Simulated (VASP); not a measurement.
MgSe (b): single point with PBEsol

Crystal: MgSe (b).

```
CELL_PARAMETERS angstrom
4.19870 0.00000 0.00000
0.00000 5.93786 0.00000
0.00000 0.00000 4.19870
ATOMIC_POSITIONS crystal
Mg 0.00000 0.00000 0.00000
Mg 0.50000 0.50000 0.50000
Se 0.00000 0.25000 0.50000
Se 0.50000 0.75000 0.00000
```

- Program: VASP 6.6.1
- Task: single point
- Functional: PBEsol
- Potentials or basis: VASP PAW PBE potentials, release 64 (Mg, Se)
- Cutoff: 600 eV
- k mesh: 6 × 4 × 6
- Occupations: gaussian, width 0.02 eV
- Spin: no spin polarisation

```
Pressure               : 0.0 GPa
Band gap on the k mesh : 2.52 eV
```

Levels at points of the mesh, in eV from the valence-band top:
```tsv
k point	band 4	band 5	band 6	band 7	band 8	band 9	band 10	band 11	band 12	band 13
(0.00, 0.00, 0.00)	-1.13	-1.13	0.00	0.00	0.00	2.52	3.29	4.82	7.07	7.07
(0.50, 0.00, 0.00)	-2.59	-1.51	-1.51	-0.39	-0.39	5.46	5.46	6.24	6.24	7.31
(0.00, 0.50, 0.00)	-1.92	-0.63	-0.63	-0.63	-0.63	4.49	4.49	5.60	5.60	7.66
(0.50, 0.50, 0.00)	-3.26	-0.37	-0.37	-0.37	-0.37	4.14	4.14	6.86	6.86	6.86
(0.50, 0.00, 0.50)	-2.98	-1.13	-1.13	-1.13	-1.13	3.29	3.29	4.82	4.82	10.63
(0.50, 0.50, 0.50)	-2.50	-1.92	-1.92	-1.43	-1.43	5.08	5.08	7.13	7.13	7.45
```

Wall time 110 s on 1 thread of Intel Xeon 8259CL (shared host), peak memory 0.26 GiB.

Caveat: the PAW data sets were made with another functional, which shifts forces and pressure a little. A hybrid or GW would open this gap; PBEsol tends to underestimate it.
